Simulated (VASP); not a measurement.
# Zr3H (Im-3m) in VASP: single point with PBE

Aim: the single point of Zr3H with PBE.

All numbers are computed with VASP 6.6.1; they aren't measurements. Logs are shortened: lines on timing, memory, paths and dates and some standing lists are left out, and cuts for length are marked.

## (1) The cell of the first run

The structure is cubic, space group Im-3m (No. 229). The conventional cell has a = 5.390 Å, b = 5.390 Å, c = 5.390 Å, α = 90.00°, β = 90.00°, γ = 90.00°. Within 3.6 Å of Zr (site symmetry 4/mmm) lie 4 Zr at 2.70 Å and 2 H at 2.70 Å. H (site symmetry m-3m) has 6 Zr at 2.70 Å within 3.6 Å.

The cell was generated, and may not be a known phase.

## (2) Single point, PBE

INCAR

```
SYSTEM = Zr3H
PREC = Accurate ; ENCUT = 500
EDIFF = 1E-6 ; ISMEAR = 0
SIGMA = 0.2 ; LREAL = .False.
LASPH = .True. ; NELM = 120
ALGO = Normal ; ISIF = 2
LWAVE = .False. ; LCHARG = .True.
GGA = PE ; LELF = .True.
LVHAR = .True. ; NBANDS = 26
GGA_COMPAT = .False.
```

KPOINTS

```
Automatic mesh
0
Gamma
  6 6 6
  0 0 0
```

POSCAR

```
Zr3H
1.0
   -2.6950128429      2.6950128429      2.6950128429
    2.6950128429     -2.6950128429      2.6950128429
    2.6950128429      2.6950128429     -2.6950128429
Zr H
3 1
Direct
    0.0000000000      0.5000000000      0.5000000000
    0.5000000000      0.0000000000      0.5000000000
    0.5000000000      0.5000000000      0.0000000000
    0.0000000000      0.0000000000      0.0000000000
```

Potentials or basis: VASP PAW PBE potentials, release 64 (Zr_sv, H).

The run is started by

```console
$ cat potpaw_PBE.64/Zr_sv/POTCAR potpaw_PBE.64/H/POTCAR > POTCAR
$ mpirun -np 1 vasp_std > vasp.out
```

OUTCAR:

```text
SYSTEM = Zr3H
   PREC = Accurate
   ENCUT = 500
   EDIFF = 1E-6
   ISMEAR = 0
   LREAL = .False.
   LASPH = .True.
   NELM = 120
   ISIF = 2
   GGA = PE

 ion  position               nearest neighbor table
   1  0.000  0.500  0.500-   2 2.70   3 2.70   3 2.70   2 2.70   3 3.81   3 3.81   2 3.81   3 3.81
                             2 3.81   3 3.81   2 3.81   2 3.81
   2  0.500  0.000  0.500-   1 2.70   3 2.70   3 2.70   1 2.70   3 3.81   3 3.81   3 3.81   1 3.81
                             1 3.81   3 3.81   1 3.81   1 3.81
   3  0.500  0.500  0.000-   1 2.70   2 2.70   2 2.70   1 2.70   2 3.81   1 3.81   1 3.81   2 3.81
                             1 3.81   2 3.81   2 3.81   1 3.81
   4  0.000  0.000  0.000-

  LATTYP: Found a body centered cubic cell.
 ALAT       =     5.3900256858

  Lattice vectors:

 A1 = (  -2.6950128429,   2.6950128429,   2.6950128429)
 A2 = (   2.6950128429,  -2.6950128429,   2.6950128429)
 A3 = (   2.6950128429,   2.6950128429,  -2.6950128429)

Analysis of symmetry for initial positions (statically):
=====================================================================
 Subroutine PRICEL returns:
 Original cell was already a primitive cell.

 Routine SETGRP: Setting up the symmetry group for a
 body centered cubic supercell.

 Subroutine GETGRP returns: Found 48 space group operations
 (whereof 48 operations were pure point group operations)
 out of a pool of 48 trial point group operations.

The static configuration has the point symmetry O_h .

Analysis of symmetry for dynamics (positions and initial velocities):
=====================================================================
 Subroutine PRICEL returns:
 Original cell was already a primitive cell.

 Routine SETGRP: Setting up the symmetry group for a
 body centered cubic supercell.

 Subroutine GETGRP returns: Found 48 space group operations
 (whereof 48 operations were pure point group operations)
 out of a pool of 48 trial point group operations.

The dynamic configuration has the point symmetry O_h .

 Subroutine INISYM returns: Found 48 space group operations
 (whereof 48 operations are pure point group operations),
 and found     1 'primitive' translations

----------------------------------------------------------------------------------------

                                     Primitive cell

  volume of cell :      78.2965

  direct lattice vectors                    reciprocal lattice vectors
    -2.695012843  2.695012843  2.695012843     0.000000000  0.185527873  0.185527873
[... 82 lines left out ...]
   LREAL  =      F    real-space projection
   EDIFFG = 0.1E-04   stopping-criterion for IOM
   NSW    =      0    number of steps for IOM
   IBRION =     -1    ionic relax: 0-MD 1-quasi-New 2-CG
   NFREE  =      0    steps in history (QN), initial steepest desc. (CG)
   ISIF   =      2    stress and relaxation
   ISYM   =      2    0-nonsym 1-usesym 2-fastsym
   POTIM  = 0.5000    time-step for ionic-motion
   TEBEG  =    0.0;   TEEND  =   0.0 temperature during run
   PSTRESS=    0.0 pullay stress
   NELECT =      37.0000    total number of electrons
   NUPDOWN=      -1.0000    fix difference up-down
   EMIN   =  10.00;   EMAX   =-10.00  energy-range for DOS
   EFERMI =   0.00;   METHOD = LEGACY
   ISMEAR =     0;   SIGMA  =   0.20  broadening in eV -4-tet -1-fermi 0-gaus
   EFERMI_NEDOS =   21; number of points for ismear=-14 and -15
   IALGO  =     38    algorithm
   IMIX   =      4    mixing-type and parameters
     AMIX     =   0.40;   BMIX     =  1.00
     AMIX_MAG =   1.60;   BMIX_MAG =  1.00
  volume/ion in A,a.u.               =      19.57       132.09
  Fermi-wavevector in a.u.,A,eV,Ry     =   1.275150  2.409684 22.123171  1.626007
  Thomas-Fermi vector in A             =   2.407878
   LORBIT       =      0    0 simple, 1 ext, 2 COOP (PROOUT), +10 PAW based schemes
   GGA     = PE    functional components
   LHFCALC =     F    Hartree Fock is set to
   AEXX    =    0.0000 exact exchange contribution
   IVDW    =     0    specifies the selected vdW correction
   LEPSILON=     F    determine dielectric tensor
   LRPA    =     F    only Hartree local field effects (RPA)
 non-spin polarized calculation
 Gauss-broadening in eV      SIGMA  =   0.20
  energy-cutoff  :      500.00
  volume of cell :       78.30
 maximum number of plane-waves:      2006
 NGX is ok and might be reduce to    36

 number of electron      37.0000000 magnetization

 Free energy of the ion-electron system (eV)
  ---------------------------------------------------
  ext. energy  EPLUGINS =         0.00000000
  ---------------------------------------------------
  free energy    TOTEN  =       -26.19580810 eV

  energy without entropy =      -26.11908236  energy(sigma->0) =      -26.15744523

 E-fermi :   7.6970     XC(G=0): -10.5724

 val. band max:        7.6906237527   @ k =  -0.3333   0.3333   0.3333
 cond. band min:       7.6983288658   @ k =  -0.3333   0.3333   0.1667
 fundamental gap:      0.0077051132
 Fermi energy:         7.6970060276

 k-point     1 :       0.0000    0.0000    0.0000
  band No.  band energies     occupation
      1     -41.0838      2.00000
      2     -40.6110      2.00000
      3     -40.6110      2.00000
      4     -19.9009      2.00000
      5     -19.9009      2.00000
      6     -19.9009      2.00000
[... 453 lines left out ...]
     25      10.6579      0.00000
     26      11.5368      0.00000

------------------------ aborting loop because EDIFF is reached ----------------------------------------

  FORCE on cell =-STRESS in cart. coord.  units (eV):
  Direction    XX          YY          ZZ          XY          YZ          ZX
  --------------------------------------------------------------------------------------
  -------------------------------------------------------------------------------------
  Total        0.1304231      0.1304231      0.1304231     -0.0000000     -0.0000000      0.0000000
  in kB        2.6688393      2.6688393      2.6688393     -0.0000000     -0.0000000      0.0000000
  external PRESSURE =       2.6688393 kB  Pullay stress =       0.0000000 kB

 VOLUME and BASIS-vectors are now :
 -----------------------------------------------------------------------------
  energy-cutoff  :      500.00
  volume of cell :       78.30
      direct lattice vectors                 reciprocal lattice vectors
    -2.695012843  2.695012843  2.695012843     0.000000000  0.185527873  0.185527873
     2.695012843 -2.695012843  2.695012843     0.185527873  0.000000000  0.185527873
     2.695012843  2.695012843 -2.695012843     0.185527873  0.185527873  0.000000000

 POSITION                                       TOTAL-FORCE (eV/Angst)
 -----------------------------------------------------------------------------------
      2.69501      0.00000      0.00000         0.000000     -0.000000     -0.000000
      0.00000      2.69501      0.00000         0.000000      0.000000      0.000000
      0.00000      0.00000      2.69501        -0.000000      0.000000     -0.000000
      0.00000      0.00000      0.00000         0.000000      0.000000     -0.000000
 -----------------------------------------------------------------------------------
    total drift:                                0.000000      0.000000     -0.000000

  FREE ENERGIE OF THE ION-ELECTRON SYSTEM (eV)
  ---------------------------------------------------
  free  energy   TOTEN  =       -26.1958080967 eV

  energy  without entropy=      -26.1190823575  energy(sigma->0) =      -26.15744523
```

stdout:

```text
POSCAR found type information on POSCAR ZrH
 POSCAR found :  2 types and       4 ions
 scaLAPACK will be used
 LDA part: xc-table for (Slater+PW92), standard interpolation
 POSCAR, INCAR and KPOINTS ok, starting setup
 FFT: planning ... GRIDC
 FFT: planning ... GRID_SOFT
 FFT: planning ... GRID
 WAVECAR not read
 entering main loop
```

Wall time 48 s (1 thread of Intel Xeon 8481C, shared host); peak memory 0.2 GiB.

What came out:

- Free energy: -26.1958 eV
- Pressure: 0.3 GPa
- Band gap on the k mesh: zero (an odd number of electrons rules out a gap without spin polarisation)
